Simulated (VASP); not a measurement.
# Ti2CO2 in VASP: single point with PBE+D3(BJ)

Aim: the single point of Ti2CO2 with PBE+D3(BJ).

Program: VASP 6.6.1. These are calculated values, not measurements. Logs are shortened: lines on timing, memory, paths and dates and some standing lists are left out, and cuts for length are marked.

## Step 1: The cell of the first run

The cell holds a slab with vacuum, 5 atoms: a = 2.952 Å, b = 2.952 Å, c = 29.600 Å, α = 90.00°, β = 90.00°, γ = 120.00°.

## Step 2: Single point, PBE+D3(BJ)

INCAR

```
SYSTEM = Ti2CO2
PREC = Accurate ; ENCUT = 520
EDIFF = 1E-6 ; ISMEAR = 0
SIGMA = 0.04 ; LREAL = .FALSE.
LASPH = .TRUE. ; NELM = 120
ALGO = Normal ; ISIF = 2
LWAVE = .FALSE. ; LCHARG = .FALSE.
LDIPOL = .TRUE. ; IDIPOL = 3
DIPOL = 0.5 0.5 0.337 ; GGA = PE
IVDW = 12 ; NBANDS = 28
GGA_COMPAT = .FALSE. ; NELMDL = -8
```

KPOINTS

```
Automatic mesh
0
G
  12 12 1
  0 0 0
```

POSCAR

```
Ti2CO2
1.0
    2.9520788707      0.0000000000      0.0000000000
   -1.4760394353      2.5565752960      0.0000000000
    0.0000000000      0.0000000000     29.6000000000
O Ti C
2 2 1
Direct
    0.6666666667      0.3333333333      0.2612233885
    0.3333333333      0.6666666667      0.4132700692
    0.3333333333      0.6666666667      0.2930973754
    0.6666666667      0.3333333333      0.3813854119
    0.0000000000      0.0000000000      0.3373070747
```

Potentials or basis: VASP PAW PBE potentials, release 64 (O, Ti_sv, C).

Launch:

```sh
cat potpaw_PBE.64/O/POTCAR potpaw_PBE.64/Ti_sv/POTCAR potpaw_PBE.64/C/POTCAR > POTCAR
mpirun -np 1 vasp_std > vasp.out
```

OUTCAR:

```text
SYSTEM = Ti2CO2
   PREC = Accurate
   ENCUT = 520
   EDIFF = 1E-6
   ISMEAR = 0
   LREAL = .FALSE.
   LASPH = .TRUE.
   NELM = 120
   ISIF = 2
   GGA = PE
   IVDW = 12
   NELMDL = -8
 IVDW          = 12

 ion  position               nearest neighbor table
   1  0.667  0.333  0.261-   3 1.95   3 1.95   3 1.95
   2  0.333  0.667  0.413-   4 1.95   4 1.95   4 1.95
   3  0.333  0.667  0.293-   1 1.95   1 1.95   1 1.95   5 2.15   5 2.15   5 2.15
   4  0.667  0.333  0.381-   2 1.95   2 1.95   2 1.95   5 2.15   5 2.15   5 2.15
   5  0.000  0.000  0.337-   4 2.15   4 2.15   4 2.15   3 2.15   3 2.15   3 2.15

  LATTYP: Found a hexagonal cell.
 ALAT       =     2.9520788707
 C/A-ratio  =    10.0268323769

  Lattice vectors:

 A1 = (   2.9520788707,   0.0000000000,   0.0000000000)
 A2 = (  -1.4760394353,   2.5565752960,   0.0000000000)
 A3 = (   0.0000000000,   0.0000000000,  29.6000000000)

Analysis of symmetry for initial positions (statically):
=====================================================================
 Subroutine PRICEL returns:
 Original cell was already a primitive cell.

 Routine SETGRP: Setting up the symmetry group for a
 hexagonal supercell.

 Subroutine GETGRP returns: Found  6 space group operations
 (whereof  6 operations were pure point group operations)
 out of a pool of 24 trial point group operations.

The static configuration has the point symmetry C_3v.

Analysis of symmetry for dynamics (positions and initial velocities):
=====================================================================
 Subroutine PRICEL returns:
 Original cell was already a primitive cell.

 Routine SETGRP: Setting up the symmetry group for a
 hexagonal supercell.

 Subroutine GETGRP returns: Found  6 space group operations
 (whereof  6 operations were pure point group operations)
 out of a pool of 24 trial point group operations.

The dynamic configuration has the point symmetry C_3v.

 Subroutine INISYM returns: Found  6 space group operations
 (whereof  6 operations are pure point group operations),
 and found     1 'primitive' translations

----------------------------------------------------------------------------------------

                                     Primitive cell

  volume of cell :     223.3975

  direct lattice vectors                    reciprocal lattice vectors
     2.952078871  0.000000000  0.000000000     0.338744337  0.195574134  0.000000000
    -1.476039435  2.556575296  0.000000000     0.000000000  0.391148268  0.000000000
     0.000000000  0.000000000 29.600000000     0.000000000  0.000000000  0.033783784

  length of vectors
     2.952078871  2.952078871 29.600000000     0.391148268  0.391148268  0.033783784

  position of ions in fractional coordinates (direct lattice)
     0.666666667  0.333333333  0.261223388
     0.333333333  0.666666667  0.413270069
     0.333333333  0.666666667  0.293097375
     0.666666667  0.333333333  0.381385412
     0.000000000  0.000000000  0.337307075

  ion indices of the primitive-cell ions
   primitive index   ion index
                 1           1
                 2           2
                 3           3
                 4           4
                 5           5

----------------------------------------------------------------------------------------

 KPOINTS: Automatic mesh

Automatic generation of k-mesh.
 Grid dimensions read from file:
 generate k-points for:   12   12    1

 Generating k-lattice:

  Cartesian coordinates                     Fractional coordinates (reciprocal lattice)
     0.028228695  0.016297845  0.000000000     0.083333333  0.000000000  0.000000000
     0.000000000  0.032595689  0.000000000     0.000000000  0.083333333  0.000000000
     0.000000000  0.000000000  0.033783784     0.000000000  0.000000000  1.000000000

  Length of vectors
     0.032595689  0.032595689  0.033783784

  Shift w.r.t. Gamma in fractional coordinates (k-lattice)
     0.000000000  0.000000000  0.000000000

 Subroutine IBZKPT returns following result:
 ===========================================

 Found     19 irreducible k-points:

 Following reciprocal coordinates:
            Coordinates               Weight
  0.000000  0.000000  0.000000      1.000000
  0.083333  0.000000  0.000000      6.000000
  0.166667  0.000000  0.000000      6.000000
  0.250000  0.000000  0.000000      6.000000
  0.333333  0.000000  0.000000      6.000000
  0.416667  0.000000  0.000000      6.000000
[... 11 lines left out ...]
  0.333333  0.250000  0.000000     12.000000
  0.333333  0.333333  0.000000      2.000000
   k-points           NKPTS =     19   k-points in BZ     NKDIM =     19   number of bands    NBANDS=     28
   number of dos      NEDOS =    301   number of ions     NIONS =      5
   total plane-waves  NPLWV = 129024
   dimension x,y,z NGX =    24 NGY =   24 NGZ =  224
   dimension x,y,z NGXF=    48 NGYF=   48 NGZF=  448
   ions per type =               2   2   1
   NGX,Y,Z   is equivalent  to a cutoff of  13.52, 13.52, 12.58 a.u.
   NGXF,Y,Z  is equivalent  to a cutoff of  27.03, 27.03, 25.16 a.u.
 SYSTEM =  Ti2CO2
   PREC   = accura    normal or accurate (medium, high low for compatibility)
   ISTART =      0    job   : 0-new  1-cont  2-samecut
   ICHARG =      2    charge: 1-file 2-atom 10-const
   ISPIN  =      1    spin polarized calculation?
   LNONCOLLINEAR =      F non collinear calculations
   LSORBIT =      F    spin-orbit coupling
   LASPH  =      T    aspherical Exc in radial PAW
   ENCUT  =  520.0 eV  38.22 Ry    6.18 a.u.   5.49  5.49 55.04*2*pi/ulx,y,z
   NELM   =    120;   NELMIN=  2; NELMDL= -8     # of ELM steps
   EDIFF  = 0.1E-05   stopping-criterion for ELM
   LREAL  =      F    real-space projection
   EDIFFG = 0.1E-04   stopping-criterion for IOM
   NSW    =      0    number of steps for IOM
   IBRION =     -1    ionic relax: 0-MD 1-quasi-New 2-CG
   NFREE  =      0    steps in history (QN), initial steepest desc. (CG)
   ISIF   =      2    stress and relaxation
   ISYM   =      2    0-nonsym 1-usesym 2-fastsym
   POTIM  = 0.5000    time-step for ionic-motion
   TEBEG  =    0.0;   TEEND  =   0.0 temperature during run
   PSTRESS=    0.0 pullay stress
   NELECT =      40.0000    total number of electrons
   NUPDOWN=      -1.0000    fix difference up-down
   EMIN   =  10.00;   EMAX   =-10.00  energy-range for DOS
   EFERMI =   0.00;   METHOD = LEGACY
   ISMEAR =     0;   SIGMA  =   0.04  broadening in eV -4-tet -1-fermi 0-gaus
   EFERMI_NEDOS =   21; number of points for ismear=-14 and -15
   IALGO  =     38    algorithm
   IMIX   =      4    mixing-type and parameters
     AMIX     =   0.40;   BMIX     =  1.00
     AMIX_MAG =   1.60;   BMIX_MAG =  1.00
  volume/ion in A,a.u.               =      44.68       301.51
  Fermi-wavevector in a.u.,A,eV,Ry     =   0.922717  1.743683 11.584103  0.851408
  Thomas-Fermi vector in A             =   2.048275
   LORBIT       =      0    0 simple, 1 ext, 2 COOP (PROOUT), +10 PAW based schemes
   GGA     = PE    functional components
   LHFCALC =     F    Hartree Fock is set to
   AEXX    =    0.0000 exact exchange contribution
   IVDW    =    12    specifies the selected vdW correction
   LEPSILON=     F    determine dielectric tensor
   LRPA    =     F    only Hartree local field effects (RPA)
 non-spin polarized calculation
 Gauss-broadening in eV      SIGMA  =   0.04
  energy-cutoff  :      520.00
  volume of cell :      223.40
 maximum number of plane-waves:      6117
 NGX is ok and might be reduce to    24
   NGX = 11   NGY = 11   NGZ =111

 dipolmoment           0.000000      0.000000     -0.000864 electrons x Angstroem

 number of electron      39.9999996 magnetization

 dipolmoment           0.000000      0.000000      0.000566 electrons x Angstroem

 Free energy of the ion-electron system (eV)
  ---------------------------------------------------
  ext. energy  EPLUGINS =         0.00000000
  ---------------------------------------------------
  free energy    TOTEN  =       -44.91004646 eV

  energy without entropy =      -44.91000147  energy(sigma->0) =      -44.91002396

 E-fermi :  -2.7344     XC(G=0):  -3.0755

 val. band max:       -2.7997025753   @ k =   0.0000   0.0000   0.0000
 cond. band min:      -2.6648726168   @ k =   0.5000   0.0000   0.0000
 fundamental gap:      0.1348299585
 Fermi energy:        -2.7344390102

 k-point     1 :       0.0000    0.0000    0.0000
  band No.  band energies     occupation
      1     -60.4557      2.00000
      2     -60.4250      2.00000
      3     -36.8393      2.00000
      4     -36.6194      2.00000
      5     -36.4594      2.00000
      6     -36.4594      2.00000
[... 20 lines left out ...]
     27       0.7111      0.00000
     28       0.7111      0.00000

 k-point     2 :       0.0833    0.0000    0.0000
  band No.  band energies     occupation
      1     -60.4500      2.00000
      2     -60.4201      2.00000
      3     -36.8272      2.00000
      4     -36.6226      2.00000
      5     -36.4949      2.00000
      6     -36.4817      2.00000
[... 20 lines left out ...]
     27       0.6768      0.00000
     28       0.7527      0.00000

 k-point     3 :       0.1667    0.0000    0.0000
  band No.  band energies     occupation
      1     -60.4341      2.00000
      2     -60.4067      2.00000
      3     -36.7934      2.00000
      4     -36.6673      2.00000
      5     -36.6000      2.00000
      6     -36.5458      2.00000
[... 20 lines left out ...]
     27       0.8038      0.00000
     28       0.8251      0.00000

 k-point     4 :       0.2500    0.0000    0.0000
  band No.  band energies     occupation
      1     -60.4123      2.00000
      2     -60.3885      2.00000
      3     -36.7981      2.00000
      4     -36.7523      2.00000
      5     -36.7423      2.00000
      6     -36.5533      2.00000
[... 423 lines left out ...]
     27       1.1063      0.00000
     28       2.1373      0.00000

 k-point    18 :       0.3333    0.2500    0.0000
  band No.  band energies     occupation
      1     -60.3580      2.00000
      2     -60.3472      2.00000
      3     -36.9729      2.00000
      4     -36.9496      2.00000
      5     -36.7752      2.00000
      6     -36.7248      2.00000
[... 20 lines left out ...]
     27       1.2330      0.00000
     28       2.0061      0.00000

 k-point    19 :       0.3333    0.3333    0.0000
  band No.  band energies     occupation
      1     -60.3547      2.00000
      2     -60.3451      2.00000
      3     -36.9293      2.00000
      4     -36.9203      2.00000
      5     -36.8445      2.00000
      6     -36.7778      2.00000
[... 20 lines left out ...]
     27       1.6301      0.00000
     28       1.6447      0.00000

------------------------ aborting loop because EDIFF is reached ----------------------------------------

 vacuum level on the upper side and lower side of the slab       (xc-potential included)        -0.002        -0.015

 Edisp (eV)   -1.21710

 E8    (eV) :    -0.5300

  FORCE on cell =-STRESS in cart. coord.  units (eV):
  Direction    XX          YY          ZZ          XY          YZ          ZX
  --------------------------------------------------------------------------------------
  -------------------------------------------------------------------------------------
  Total       3.72665     3.72665     0.19008     0.00000     0.00000    -0.00000
  in kB      26.72707    26.72707     1.36320     0.00000     0.00000    -0.00000
  external pressure =       18.27 kB  Pullay stress =        0.00 kB

 VOLUME and BASIS-vectors are now :
 -----------------------------------------------------------------------------
  energy-cutoff  :      520.00
  volume of cell :      223.40
      direct lattice vectors                 reciprocal lattice vectors
     2.952078871  0.000000000  0.000000000     0.338744337  0.195574134  0.000000000
    -1.476039435  2.556575296  0.000000000     0.000000000  0.391148268  0.000000000
     0.000000000  0.000000000 29.600000000     0.000000000  0.000000000  0.033783784

 POSITION                                       TOTAL-FORCE (eV/Angst)
 -----------------------------------------------------------------------------------
      1.47604      0.85219      7.73221        -0.000000     -0.000000     -0.044931
     -0.00000      1.70438     12.23279         0.000000      0.000000      0.048406
     -0.00000      1.70438      8.67568         0.000000     -0.000000      0.006782
      1.47604      0.85219     11.28901        -0.000000     -0.000000      0.038194
      0.00000      0.00000      9.98429         0.000000     -0.000000     -0.048452
 -----------------------------------------------------------------------------------
    total drift:                               -0.000000     -0.000000      0.000511

  FREE ENERGIE OF THE ION-ELECTRON SYSTEM (eV)
  ---------------------------------------------------
  free  energy   TOTEN  =       -46.1271415335 eV

  energy  without entropy=      -46.1270965425  energy(sigma->0) =      -46.12711904

 vacuum level on the upper side and lower side of the slab         3.134         3.120
```

Wall time 3.5 min (1 thread of Intel Xeon (Emerald Rapids), shared host); peak memory 0.43 GiB.

Results:

```
Free energy                : -46.1271 eV
Largest force              : 0.048 eV/Å
Band gap on the k mesh     : 0.13 eV (least direct gap 0.70 eV)
Dispersion energy per atom : -0.243 eV
```

Forces on the atoms (eV/Å):
```
O    0.000  0.000 -0.045
O    0.000  0.000  0.048
Ti   0.000  0.000  0.007
Ti   0.000  0.000  0.038
C    0.000  0.000 -0.048
```

Levels at points of the mesh, in eV from the valence-band top:
| k point | band 17 | band 18 | band 19 | band 20 | band 21 | band 22 | band 23 | band 24 |
| --- | --- | --- | --- | --- | --- | --- | --- | --- |
| (0.00, 0.00, 0.00) | -4.67 | -1.32 | 0.00 | 0.00 | 0.70 | 0.70 | 1.49 | 1.51 |
| (0.50, 0.00, 0.00) | -4.20 | -3.87 | -2.04 | -1.47 | 0.13 | 1.49 | 2.39 | 2.45 |
